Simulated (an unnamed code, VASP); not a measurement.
## Two plane-wave programs on NaCl

Contents of POSCAR:

```
NaCl
1.0
    0.0355036369      3.0872727782      3.0872727782
    3.0872727782      0.0355036369      3.0872727782
    3.1227764152      3.1227764152      0.0000000001
Na Cl
1 1
Direct
    0.0025876714      0.0025876714     -0.0025876714
    0.2474123286      0.2474123286      0.2525876714
```

The input INCAR.step1:

```
SYSTEM = NaCl
PREC = Accurate ; ENCUT = 520
EDIFF = 1E-5 ; ISMEAR = 0
SIGMA = 0.01 ; LREAL = .False.
LASPH = .True. ; NELM = 60
ALGO = Normal ; ISIF = 2
LWAVE = .True. ; NBANDS = 14
GGA = PE ; KPAR = 2
```

The input INCAR.step2:

```
SYSTEM = NaCl
PREC = Accurate ; ENCUT = 520
EDIFF = 1E-6 ; ISMEAR = 0
SIGMA = 0.01 ; LREAL = .False.
LASPH = .True. ; NELM = 60
ALGO = Normal ; ISIF = 2
LWAVE = .False. ; LCHARG = .True.
GGA = PE ; LHFCALC = .True.
HFSCREEN = 0.2079 ; PRECFOCK = Normal
LVHAR = .True. ; NBANDS = 14
ISTART = 1 ; KPAR = 2
```

File KPOINTS:

```
regular mesh
0
Gamma
  6 6 6
  0 0 0
```

Input for the unnamed code:

```yaml
crystal:
  lattice:
    - [0.0355036369, 3.0872727782, 3.0872727782]
    - [3.0872727782, 0.0355036369, 3.0872727782]
    - [3.1227764152, 3.1227764152, 1.0e-10]
  atoms:
    - { symbol: Na, position: [0.0025876714, 0.0025876714, -0.0025876714] }
    - { symbol: Cl, position: [0.2474123286, 0.2474123286, 0.2525876714] }
kpoints:
  mp_grid: { grid: [6, 6, 6] }
  band_path:
    path:
      - [0.0, 0.0, 0.0]
      - [-0.5, -0.5, 0.0]
      - [-0.375, -0.375, 0.25]
      - [-0.375, 0.0, 0.375]
      - [0.0, 0.0, 0.5]
      - [-0.5, -0.25, 0.25]
    npoints: 1
hamiltonian:
  xc: hse06
scf:
  occupations: { method: fixed }
  n_extra_bands: 4
output:
  forces: true
  stress: true
  eigenvalues: true
```

Change from the starting cell: shear_xy strain +2.3%.

Alike in both runs: task single point; functional HSE06; k mesh 6 × 6 × 6; no spin polarisation.

```csv
,VASP,unnamed code
version,VASP 6.6.1,unnamed code
potentials or method,"VASP PAW PBE potentials, release 64 (Na_pv, Cl)","plane waves, PAW"
plane-wave cutoff (eV),520,420
occupations,"gaussian, width 0.01 eV",fixed
valence electrons in the cell,14,16
```

```csv
,VASP,unnamed code,unnamed code less VASP
gap on the k mesh at the Fermi level (eV),6.20,6.21,+0.009
pressure (GPa),0.4,0.4,-0.04
"traceless stress, the component that is largest in VASP (GPa)",-0.14,-0.14,-0.001
```

VASP's potentials hold 14 valence electrons a cell and the unnamed code's 16, so a difference there can come from the potentials and not from the codes. The unnamed code's warnings: stress exchange threshold loose, stress scf threshold loose.

Cost of the runs:

|  | unnamed code | VASP |
| --- | --- | --- |
| wall time | 21 s | not given |
| run on | 4 threads | 2 cores (one MPI rank each) |
| processor | not recorded | Intel Xeon Platinum 8375C (Ice Lake) |
| launch command | `dft run input.yaml --threads 4 --pin off --max-ram 3686MiB --backend cpu --events-out ev --progress --plain --runs-dir out` | `mpirun -np 2 vasp_std > vasp.out` |

Each time is that of a single run on a shared host, so it is rough. A time includes anything else that the run computed. The unnamed code was a development build.
